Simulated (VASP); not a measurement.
The system is BIr4.

```
CELL_PARAMETERS angstrom
4.17307 0.00000 0.00000
0.00000 4.17307 0.00000
0.00000 0.00000 4.17307
ATOMIC_POSITIONS crystal
B 0.00000 0.00000 0.00000
Ir 0.50000 0.00000 0.00000
Ir 0.00000 0.50000 0.00000
Ir 0.00000 0.00000 0.50000
Ir 0.50000 0.50000 0.50000
```

The cell was generated, and may not be a known phase.

- Program: VASP 6.6.1
- Task: relaxation of cell and atoms
- Functional: PBE
- Potentials or basis: VASP PAW PBE potentials, release 64 (B, Ir)
- Cutoff: 500 eV
- k mesh: 4 × 4 × 4
- Occupations: gaussian, width 0.1 eV
- Spin: no spin polarisation

At the start: pressure -14.7 GPa; volume 14.53 Å³/atom.

Problem. How do energy, volume and symmetry change on relaxing?

Solution. Over 4 steps the energy falls by 40.5 meV/atom and the volume is 13.71 Å³/atom (-5.7 %); space group Pm-3m (No. 221, to 0.1 Å) before and after.

The path:
```tsv
step	energy change (eV)	largest force (eV/Å)	pressure (GPa)	volume (Å³)
1	0.0000	0.0000	-14.66	72.67
2	1.1753	0.0000	56.67	59.56
3	-0.2021	0.0000	-0.84	68.70
4	-0.2026	0.0000	-0.17	68.54
```

Final structure:
```xyz
5
Lattice="4.0925 0.0000 0.0000 0.0000 4.0925 0.0000 0.0000 0.0000 4.0925" Properties=species:S:1:pos:R:3 pbc="T T T"
B     0.0000    0.0000    0.0000
Ir    2.0462    0.0000    0.0000
Ir    0.0000    2.0462    0.0000
Ir    0.0000    0.0000    2.0462
Ir    2.0462    2.0462    2.0462
```

Caveat: the k points lie up to 0.38 Å⁻¹ apart in the final cell, too coarse for converged energies and pressures of a metal.

Timing: the PBE cell relaxation behind this (5 atoms in its input) took 71 s (wall time) on one MPI rank of Intel Xeon 8481C. The command was `mpirun -np 1 vasp_std > vasp.out`. The host was shared with other jobs, which can slow a run.
